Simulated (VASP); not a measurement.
Here is a VASP 6.6.1 calculation.

Contents of INCAR:

```
SYSTEM = ZnH5
PREC = Accurate
ENCUT = 500
EDIFF = 1E-6
ISMEAR = -4
SIGMA = 0.1
LREAL = .False.
LASPH = .True.
NELM = 120
ALGO = Normal
ISIF = 2
LWAVE = .False.
LCHARG = .True.
GGA = PE
LELF = .True.
LVHAR = .True.
NBANDS = 18
GGA_COMPAT = .False.
```

KPOINTS

```
Automatic mesh
0
Gamma
  12 12 10
  0 0 0
```

File POSCAR:

```
ZnH5
1.0
    5.0997952911      0.0000000001      0.0000000000
   -2.5498976457      4.4165522762      0.0000000000
    0.0000000000      0.0000000000      3.5470231199
Zn H
1 5
Direct
    0.0000000000      0.0000000000      0.0000000000
    0.3333333333      0.6666666667      0.3933540285
    0.3333333333      0.6666666667      0.6066459715
    0.6666666667      0.3333333333      0.6066459715
    0.6666666667      0.3333333333      0.3933540285
    0.0000000000      0.0000000000      0.5000000000
```

Potentials or basis: VASP PAW PBE potentials, release 64 (Zn, H).

Run with:

```bash
$ cat potpaw_PBE.64/Zn/POTCAR potpaw_PBE.64/H/POTCAR > POTCAR
$ mpirun -np 1 vasp_std > vasp.out
```

Question: Predict the band gap on the k mesh.

Answer: Zero (an odd number of electrons rules out a gap without spin polarisation).

Question: What does it give for the pressure?

Answer: -0.1 GPa.

Stress tensor (GPa, compression positive):
```
-0.24  0.00  0.00
 0.00 -0.24  0.00
 0.00  0.00  0.12
```

Caveat: an odd number of electrons without spin polarisation forces a metal; a magnetic or distorted state may lie lower; tetrahedron occupations give inexact forces and stress in metals.

The PBE single point behind this (6 atoms in its input) took 2.1 min of wall time on one MPI rank of Intel Xeon (Emerald Rapids). The host was shared with other jobs, which can slow a run.
